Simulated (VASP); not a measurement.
# WSe2 in VASP: single point with PBE+D3(BJ)

Aim: the single point of WSe2 with PBE+D3(BJ).

Program: VASP 6.6.1. These are calculated values, not measurements. Logs are shortened: lines on timing, memory, paths and dates and some standing lists are left out, and cuts for length are marked.

## (1) The cell of the first run

The cell holds a slab with vacuum, 6 atoms: a = 3.285 Å, b = 3.285 Å, c = 24.239 Å, α = 90.00°, β = 90.00°, γ = 120.00°.

## (2) Single point, PBE+D3(BJ) (layers slid over each other, then relaxed in part)

Input file INCAR:

```
SYSTEM = WSe2
  PREC = Accurate
  ENCUT = 520
  EDIFF = 1E-6
  ISMEAR = 0
  SIGMA = 0.05
  LREAL = .FALSE.
  LASPH = .TRUE.
  NELM = 100
  ALGO = Normal
  ISIF = 2
  LWAVE = .FALSE.
  LCHARG = .FALSE.
  LDIPOL = .TRUE.
  IDIPOL = 3
  DIPOL = 0.5 0.5 0.390
  GGA = PE
  IVDW = 12
  NBANDS = 35
```

Input file KPOINTS:

```
Automatic mesh
0
G
  9 9 1
  0 0 0
```

Input file POSCAR:

```
WSe2
1.0
    3.2854926209      0.0000000000      0.0000000000
   -1.6427463104      2.8453200736      0.0000000000
    0.0000000000      0.0000000000     24.2386466044
Se W
4 2
Direct
    0.3333333333      0.6666666667      0.1856539300
    0.3333333333      0.6666666667      0.3245486519
    0.5000000000      1.3333333333      0.4546367519
    0.5000000000      1.3333333333      0.5935150076
    0.6666666667      0.3333333333      0.2551272045
    0.8333333333      1.0000000000      0.5240229423
```

Potentials or basis: VASP PAW PBE potentials, release 64 (Se, W_sv).

On the command line:

```bash
$ cat potpaw_PBE.64/Se/POTCAR potpaw_PBE.64/W_sv/POTCAR > POTCAR
$ mpirun -np 1 vasp_std > vasp.out
```

OUTCAR:

```text
SYSTEM = WSe2
   PREC = Accurate
   ENCUT = 520
   EDIFF = 1E-6
   ISMEAR = 0
   LREAL = .FALSE.
   LASPH = .TRUE.
   NELM = 100
   ISIF = 2
   GGA = PE
   IVDW = 12
 IVDW          = 12

 ion  position               nearest neighbor table
   1  0.333  0.667  0.186-   5 2.54   5 2.54   5 2.54
   2  0.333  0.667  0.325-   5 2.54   5 2.54   5 2.54
   3  0.500  0.333  0.455-   6 2.54   6 2.54   6 2.54
   4  0.500  0.333  0.594-   6 2.54   6 2.54   6 2.54
   5  0.667  0.333  0.255-   2 2.54   2 2.54   2 2.54   1 2.54   1 2.54   1 2.54
   6  0.833  0.000  0.524-   3 2.54   3 2.54   3 2.54   4 2.54   4 2.54   4 2.54

  LATTYP: Found a hexagonal cell.
 ALAT       =     3.2854926209
 C/A-ratio  =     7.3774771096

  Lattice vectors:

 A1 = (   3.2854926209,   0.0000000000,   0.0000000000)
 A2 = (  -1.6427463104,   2.8453200736,   0.0000000000)
 A3 = (   0.0000000000,   0.0000000000,  24.2386466044)

Analysis of symmetry for initial positions (statically):
=====================================================================
 Subroutine PRICEL returns:
 Original cell was already a primitive cell.

 Routine SETGRP: Setting up the symmetry group for a
 hexagonal supercell.

 Subroutine GETGRP returns: Found  1 space group operations
 (whereof  1 operations were pure point group operations)
 out of a pool of 24 trial point group operations.

The static configuration has the point symmetry C_1 .

Analysis of symmetry for dynamics (positions and initial velocities):
=====================================================================
 Subroutine PRICEL returns:
 Original cell was already a primitive cell.

 Routine SETGRP: Setting up the symmetry group for a
 hexagonal supercell.

 Subroutine GETGRP returns: Found  1 space group operations
 (whereof  1 operations were pure point group operations)
 out of a pool of 24 trial point group operations.

The dynamic configuration has the point symmetry C_1 .

 Subroutine INISYM returns: Found  1 space group operations
 (whereof  1 operations are pure point group operations),
 and found     1 'primitive' translations

----------------------------------------------------------------------------------------

                                     Primitive cell

  volume of cell :     226.5896

  direct lattice vectors                    reciprocal lattice vectors
     3.285492621  0.000000000  0.000000000     0.304368360  0.175727154  0.000000000
    -1.642746310  2.845320074  0.000000000     0.000000000  0.351454309  0.000000000
     0.000000000  0.000000000 24.238646604     0.000000000  0.000000000  0.041256429

  length of vectors
     3.285492621  3.285492621 24.238646604     0.351454309  0.351454309  0.041256429

  position of ions in fractional coordinates (direct lattice)
     0.333333333  0.666666667  0.185653930
     0.333333333  0.666666667  0.324548652
     0.500000000  0.333333333  0.454636752
     0.500000000  0.333333333  0.593515008
     0.666666667  0.333333333  0.255127204
     0.833333333  0.000000000  0.524022942

  ion indices of the primitive-cell ions
   primitive index   ion index
                 1           1
                 2           2
                 3           3
                 4           4
                 5           5
                 6           6

----------------------------------------------------------------------------------------

 KPOINTS: Automatic mesh

Automatic generation of k-mesh.
 Grid dimensions read from file:
 generate k-points for:    9    9    1

 Generating k-lattice:

  Cartesian coordinates                     Fractional coordinates (reciprocal lattice)
     0.033818707  0.019525239  0.000000000     0.111111111  0.000000000  0.000000000
     0.000000000  0.039050479  0.000000000     0.000000000  0.111111111  0.000000000
     0.000000000  0.000000000  0.041256429     0.000000000  0.000000000  1.000000000

  Length of vectors
     0.039050479  0.039050479  0.041256429

  Shift w.r.t. Gamma in fractional coordinates (k-lattice)
     0.000000000  0.000000000  0.000000000

 Subroutine IBZKPT returns following result:
 ===========================================

 Found     41 irreducible k-points:

 Following reciprocal coordinates:
            Coordinates               Weight
  0.000000  0.000000  0.000000      1.000000
  0.111111  0.000000  0.000000      2.000000
  0.000000  0.111111  0.000000      2.000000
 -0.111111  0.111111  0.000000      2.000000
  0.222222  0.000000  0.000000      2.000000
  0.000000  0.222222  0.000000      2.000000
[... 16 lines left out ...]
  0.333333  0.111111  0.000000      2.000000
 -0.111111  0.444444  0.000000      2.000000
 [... further k-points ...]
   k-points           NKPTS =     41   k-points in BZ     NKDIM =     41   number of bands    NBANDS=     35
   number of dos      NEDOS =    301   number of ions     NIONS =      6
   total plane-waves  NPLWV = 103680
   dimension x,y,z NGX =    24 NGY =   24 NGZ =  180
   dimension x,y,z NGXF=    48 NGYF=   48 NGZF=  360
   ions per type =               4   2
   NGX,Y,Z   is equivalent  to a cutoff of  12.14, 12.14, 12.35 a.u.
   NGXF,Y,Z  is equivalent  to a cutoff of  24.29, 24.29, 24.69 a.u.
 SYSTEM =  WSe2
   PREC   = accura    normal or accurate (medium, high low for compatibility)
   ISTART =      0    job   : 0-new  1-cont  2-samecut
   ICHARG =      2    charge: 1-file 2-atom 10-const
   ISPIN  =      1    spin polarized calculation?
   LNONCOLLINEAR =      F non collinear calculations
   LSORBIT =      F    spin-orbit coupling
   LASPH  =      T    aspherical Exc in radial PAW
   ENCUT  =  520.0 eV  38.22 Ry    6.18 a.u.   6.11  6.11 45.07*2*pi/ulx,y,z
   NELM   =    100;   NELMIN=  2; NELMDL= -5     # of ELM steps
   EDIFF  = 0.1E-05   stopping-criterion for ELM
   LREAL  =      F    real-space projection
   EDIFFG = 0.1E-04   stopping-criterion for IOM
   NSW    =      0    number of steps for IOM
   IBRION =     -1    ionic relax: 0-MD 1-quasi-New 2-CG
   NFREE  =      0    steps in history (QN), initial steepest desc. (CG)
   ISIF   =      2    stress and relaxation
   ISYM   =      2    0-nonsym 1-usesym 2-fastsym
   POTIM  = 0.5000    time-step for ionic-motion
   TEBEG  =    0.0;   TEEND  =   0.0 temperature during run
   PSTRESS=    0.0 pullay stress
   NELECT =      52.0000    total number of electrons
   NUPDOWN=      -1.0000    fix difference up-down
   EMIN   =  10.00;   EMAX   =-10.00  energy-range for DOS
   EFERMI =   0.00;   METHOD = LEGACY
   ISMEAR =     0;   SIGMA  =   0.05  broadening in eV -4-tet -1-fermi 0-gaus
   EFERMI_NEDOS =   21; number of points for ismear=-14 and -15
   IALGO  =     38    algorithm
   IMIX   =      4    mixing-type and parameters
     AMIX     =   0.40;   BMIX     =  1.00
     AMIX_MAG =   1.60;   BMIX_MAG =  1.00
  volume/ion in A,a.u.               =      37.76       254.85
  Fermi-wavevector in a.u.,A,eV,Ry     =   1.002296  1.894065 13.668373  1.004597
  Thomas-Fermi vector in A             =   2.134774
   LORBIT       =      0    0 simple, 1 ext, 2 COOP (PROOUT), +10 PAW based schemes
   GGA     = PE    functional components
   LHFCALC =     F    Hartree Fock is set to
   AEXX    =    0.0000 exact exchange contribution
   IVDW    =    12    specifies the selected vdW correction
   LEPSILON=     F    determine dielectric tensor
   LRPA    =     F    only Hartree local field effects (RPA)
 non-spin polarized calculation
 Gauss-broadening in eV      SIGMA  =   0.05
  energy-cutoff  :      520.00
  volume of cell :      226.59
 maximum number of plane-waves:      6144
   NGX = 13   NGY = 13   NGZ = 91

 dipolmoment           0.000000      0.000000     -0.000001 electrons x Angstroem

 number of electron      51.9999992 magnetization

 dipolmoment           0.000000      0.000000      0.001910 electrons x Angstroem

 Free energy of the ion-electron system (eV)
  ---------------------------------------------------
  ext. energy  EPLUGINS =         0.00000000
  ---------------------------------------------------
  free energy    TOTEN  =       -43.15498021 eV

  energy without entropy =      -43.15498021  energy(sigma->0) =      -43.15498021

 E-fermi :   1.4100     XC(G=0):  -6.2103

 val. band max:        0.9567057891   @ k =   0.0000   0.0000   0.0000
 cond. band min:       2.3948675133   @ k =   0.2222   0.1111   0.0000
 fundamental gap:      1.4381617242
 Fermi energy:         1.4100350067

 k-point     1 :       0.0000    0.0000    0.0000
  band No.  band energies     occupation
      1     -73.1948      2.00000
      2     -73.1597      2.00000
      3     -37.4427      2.00000
      4     -37.4072      2.00000
      5     -37.3076      2.00000
      6     -37.3064      2.00000
[... 27 lines left out ...]
     34       4.0743      0.00000
     35       5.2099      0.00000

 k-point     2 :       0.1111    0.0000    0.0000
  band No.  band energies     occupation
      1     -73.1936      2.00000
      2     -73.1585      2.00000
      3     -37.4375      2.00000
      4     -37.4019      2.00000
      5     -37.3345      2.00000
      6     -37.3139      2.00000
[... 27 lines left out ...]
     34       4.2051      0.00000
     35       5.6157      0.00000

 k-point     3 :       0.0000    0.1111    0.0000
  band No.  band energies     occupation
      1     -73.1936      2.00000
      2     -73.1585      2.00000
      3     -37.4375      2.00000
      4     -37.4019      2.00000
      5     -37.3346      2.00000
      6     -37.3137      2.00000
[... 27 lines left out ...]
     34       4.1721      0.00000
     35       5.6183      0.00000

 k-point     4 :      -0.1111    0.1111    0.0000
  band No.  band energies     occupation
      1     -73.1936      2.00000
      2     -73.1585      2.00000
      3     -37.4375      2.00000
      4     -37.4019      2.00000
      5     -37.3354      2.00000
      6     -37.3130      2.00000
[... 27 lines left out ...]
     34       4.1738      0.00000
     35       5.6196      0.00000

 k-point     5 :       0.2222    0.0000    0.0000
  band No.  band energies     occupation
      1     -73.1905      2.00000
      2     -73.1554      2.00000
      3     -37.4241      2.00000
      4     -37.4042      2.00000
      5     -37.3887      2.00000
      6     -37.3700      2.00000
[... 638 lines left out ...]
 k-point    22 :       0.3333   -0.1111    0.0000
  band No.  band energies     occupation
      1     -73.1881      2.00000
      2     -73.1531      2.00000
      3     -37.4494      2.00000
      4     -37.4149      2.00000
      5     -37.4138      2.00000
      6     -37.3781      2.00000
[... 27 lines left out ...]
     34       5.1361      0.00000
     35       6.9131      0.00000

 k-point    23 :       0.3333    0.1111    0.0000
  band No.  band energies     occupation
      1     -73.1852      2.00000
      2     -73.1501      2.00000
      3     -37.5080      2.00000
      4     -37.4741      2.00000
      5     -37.4012      2.00000
      6     -37.3719      2.00000
[... 27 lines left out ...]
     34       5.2450      0.00000
     35       6.3116      0.00000

 k-point    24 :      -0.1111    0.4444    0.0000
  band No.  band energies     occupation
      1     -73.1852      2.00000
      2     -73.1501      2.00000
      3     -37.5085      2.00000
      4     -37.4742      2.00000
      5     -37.4012      2.00000
      6     -37.3715      2.00000
[... 27 lines left out ...]
     34       5.2329      0.00000
     35       6.3532      0.00000

 [... further k-points ...]

------------------------ aborting loop because EDIFF is reached ----------------------------------------

 vacuum level on the upper side and lower side of the slab       (xc-potential included)        -0.116        -0.153

 Edisp (eV)   -2.39432

 E8    (eV) :    -1.1007

  FORCE on cell =-STRESS in cart. coord.  units (eV):
  Direction    XX          YY          ZZ          XY          YZ          ZX
  --------------------------------------------------------------------------------------
  -------------------------------------------------------------------------------------
  Total       0.09978     0.13551     0.28119    -0.10920    -0.14962     0.25318
  in kB       0.70556     0.95817     1.98828    -0.77212    -1.05794     1.79021
  external pressure =        1.22 kB  Pullay stress =        0.00 kB

 VOLUME and BASIS-vectors are now :
 -----------------------------------------------------------------------------
  energy-cutoff  :      520.00
  volume of cell :      226.59
      direct lattice vectors                 reciprocal lattice vectors
     3.285492621  0.000000000  0.000000000     0.304368360  0.175727154  0.000000000
    -1.642746310  2.845320074  0.000000000     0.000000000  0.351454309  0.000000000
     0.000000000  0.000000000 24.238646604     0.000000000  0.000000000  0.041256429

 POSITION                                       TOTAL-FORCE (eV/Angst)
 -----------------------------------------------------------------------------------
     -0.00000      1.89688      4.50000         0.004105      0.000169     -0.048030
     -0.00000      1.89688      7.86662        -0.056085      0.032097      0.047817
      1.09516      0.94844     11.01978         0.051958     -0.033510     -0.048034
      1.09516      0.94844     14.38600         0.002614      0.000989      0.048040
      1.64275      0.94844      6.18394        -0.015076      0.007793     -0.000704
      2.73791      0.00000     12.70161         0.012484     -0.007538      0.000911
 -----------------------------------------------------------------------------------
    total drift:                                0.000167      0.000018     -0.000755

  FREE ENERGIE OF THE ION-ELECTRON SYSTEM (eV)
  ---------------------------------------------------
  free  energy   TOTEN  =       -45.5493050959 eV

  energy  without entropy=      -45.5493050959  energy(sigma->0) =      -45.54930510

 vacuum level on the upper side and lower side of the slab         5.835         5.797
```

Wall time 4.6 min (1 thread of Intel Xeon Platinum 8488C (Sapphire Rapids), shared host); peak memory 0.47 GiB.

What came out:

```
Free energy                : -45.5493 eV
Largest force              : 0.080 eV/Å
Band gap on the k mesh     : 1.44 eV (least direct gap 1.62 eV)
Dispersion energy per atom : -0.399 eV
```

Forces on the atoms (eV/Å):
```
Se   0.004  0.000 -0.048
Se  -0.056  0.032  0.048
Se   0.052 -0.034 -0.048
Se   0.003  0.001  0.048
W   -0.015  0.008 -0.001
W    0.012 -0.008  0.001
```

Caveat: the cell differs from its parent crystal (layers slid over each other, then relaxed in part); spin-orbit coupling is left out, which moves the levels of the heavy elements.
